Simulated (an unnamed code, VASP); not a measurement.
## One calculation of CoSi2, two programs

```xyz
3
Lattice="0.0000 2.7469 2.5459 2.7469 0.0000 2.5459 2.7469 2.7469 0.0000" Properties=species:S:1:pos:R:3 pbc="T T T"
Co    0.0000    0.0000    0.0000
Si    1.3735    1.3735    1.2730
Si    4.1204    4.1204    3.8189
```

Change from the starting cell: strain +0.025 along x and y, -0.050 along z, atoms carried along.

Alike in both runs: task single point; functional PBE; k mesh 16 × 16 × 16; occupations gaussian, width 0.15 eV; no spin polarisation.

|  | VASP | unnamed code |
| --- | --- | --- |
| version | VASP 6.6.1 | unnamed code |
| potentials or method | VASP PAW PBE potentials, release 64 (Co, Si) | scalar-relativistic, plane waves, PAW |
| plane-wave cutoff (eV) | 520 | 420 |
| valence electrons in the cell | 17 | 25 |

The unnamed code gave:

```
gap on the k mesh at the Fermi level (eV)                     : none
pressure (GPa)                                                : 0.8
traceless stress, the component that is largest in VASP (GPa) : 5.64
```

Problem. Which values does VASP return?

Solution. gap on the k mesh at the Fermi level (eV): none; pressure (GPa): 0.5; traceless stress, the component that is largest in VASP (GPa): 5.62.

A gap of «none» marks a metal or a gap that the smearing closes. With one functional, cell and mesh, what is left measures potentials, basis and numerics. VASP's potentials hold 17 valence electrons a cell and the unnamed code's 25, so a difference there can come from the potentials and not from the codes.

How long it took:

|  | VASP | unnamed code |
| --- | --- | --- |
| wall time | not given | 14 s |
| run on | 1 core | 2 threads |
| processor | Intel Xeon 6975P-C (Granite Rapids) | Intel Xeon at 2.5 GHz (Skylake/Cascade Lake) |
| launch command | `mpirun -np 1 vasp_std > vasp.out` | `dft run input.yaml --threads 2 --pin off --max-ram 5120MiB --backend cpu --events-out ev --progress --plain --runs-dir out` |

Each time is that of a single run on a shared host, so it is rough. A time includes anything else that the run computed. The unnamed code was a development build.
